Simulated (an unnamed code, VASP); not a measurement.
## One calculation of Ta, two programs

Contents of INCAR:

```
PREC     = Accurate       # precision mode
ENCUT    = 520            # plane-wave cutoff, eV
EDIFF    = 1E-6           # SCF threshold, eV
ISMEAR   = -1             # smearing method
SIGMA    = 0.3            # smearing width, eV
LREAL    = F              # projectors in reciprocal space
LASPH    = T              # aspherical terms in the spheres
NELM     = 100            # most SCF steps
ALGO     = Normal         # electronic algorithm
ISIF     = 2              # what is computed and relaxed
LWAVE    = F              # write WAVECAR
LCHARG   = F              # write CHGCAR
NBANDS   = 12             # bands
```

File KPOINTS:

```
regular mesh
0
Gamma
  14 14 14
```

POSCAR

```
Ta
1.0
   -1.6276710318      1.6276710318      1.6276710318
    1.6276710318     -1.6276710318      1.6276710318
    1.6276710318      1.6276710318     -1.6276710318
Ta
1
Direct
    0.0000000000      0.0000000000      0.0000000000
```

Input for the unnamed code:

```yaml
crystal:
  lattice:
    - [-1.6276710318, 1.6276710318, 1.6276710318]
    - [1.6276710318, -1.6276710318, 1.6276710318]
    - [1.6276710318, 1.6276710318, -1.6276710318]
  atoms:
    - { symbol: Ta, position: [0.0, 0.0, 0.0] }
hamiltonian:
  xc: lda
  pseudopotentials:
    kind: paw
    paw:
      Ta: "pseudopotentials/Ta.paw"
basis:
  ecutwfc: 420
  fft_grid_basis: typed
kpoints:
  mp_grid: { grid: [14, 14, 14], shift: [0, 0, 0] }
magnetization:
  spin_polarized: false
scf:
  occupations: { method: fermi_dirac, width: 0.3 }
  lower_state_search: "off"
output:
  stress: true
```

Alike in both runs: task single point; functional LDA; k mesh 14 × 14 × 14; occupations fermi-dirac, width 0.3 eV; no spin polarisation.

|  | VASP | unnamed code |
| --- | --- | --- |
| version | VASP 6.6.1 | unnamed code |
| potentials or method | VASP PAW LDA potentials, release 64 (Ta_pv), cutoff 520 eV | plane waves (420 eV) with PAW, scalar-relativistic |
| valence electrons in the cell | 11 | 13 |

```tsv
	VASP	unnamed code	unnamed code less VASP
pressure (GPa)	2.1	1.2	-0.88
```

LDA's correlation is that of Perdew and Zunger in VASP and of Perdew and Wang (1992) in the unnamed code. VASP's potentials hold 11 valence electrons a cell and the unnamed code's 13, so a difference there can come from the potentials and not from the codes.

Neither program's run includes spin-orbit coupling.

Cost of the runs:

- unnamed code: 0.75 s of wall time on 2 threads of an Arm Neoverse V1, started by `dft run input.yaml --threads 2 --pin off --max-ram 5120MiB --backend cpu --events-out ev --progress --plain --runs-dir out`.

Each time is that of a single run on a host shared with other jobs, which can slow it. A run may also have computed things that aren't shown. The unnamed code was a development build.
